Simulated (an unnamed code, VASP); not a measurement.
# CoSi in VASP and in the unnamed code

```xyz
6
Lattice="4.7782 0.0000 0.0000 -2.3891 4.1380 0.0000 0.0000 0.0000 3.7001" Properties=species:S:1:pos:R:3 pbc="T T T"
Co   -1.1945    2.0690    0.0000
Co    1.1945    2.0690    0.0000
Co    2.3891    0.0000    0.0000
Si    2.3891    1.3793    1.8501
Si    0.0000    2.7587    1.8501
Si    0.0000    0.0000    0.0000
```

Alike in both runs: functional PBEsol; k mesh 12 × 12 × 10; occupations gaussian, width 0.1 eV; no spin polarisation.

The unnamed code relaxed the structure, and its values are those at the end. VASP's run is a single point on that final structure, the one shown.

```csv
,VASP,unnamed code
version,VASP 6.6.1,unnamed code
potentials or method,"VASP PAW PBE potentials, release 64 (Co, Si)","scalar-relativistic, plane waves, PAW"
plane-wave cutoff (eV),520,420
valence electrons in the cell,39,63
```

```tsv
	VASP	unnamed code	unnamed code less VASP
gap on the k mesh at the Fermi level (eV)	none	none	-
pressure (GPa)	0.0	0.0	-0.03
```

VASP's potentials were made for PBE, not for PBEsol. A gap of «none» marks a metal or a gap that the smearing closes. VASP's potentials hold 39 valence electrons a cell and the unnamed code's 63, so a difference there can come from the potentials and not from the codes.

Time and hardware:

- unnamed code: 30 s of wall time on 2 threads of an Intel Xeon Platinum 8488C (Sapphire Rapids), started by `dft run input.yaml --threads 2 --pin off --max-ram 5120MiB --backend cpu --events-out ev --progress --plain --runs-dir out`.

Each run was timed once on a host shared with other jobs, which can slow it. The unnamed code's time covers its whole relaxation, of 4 steps. The unnamed code was a development build. These times show the scale of the cost.
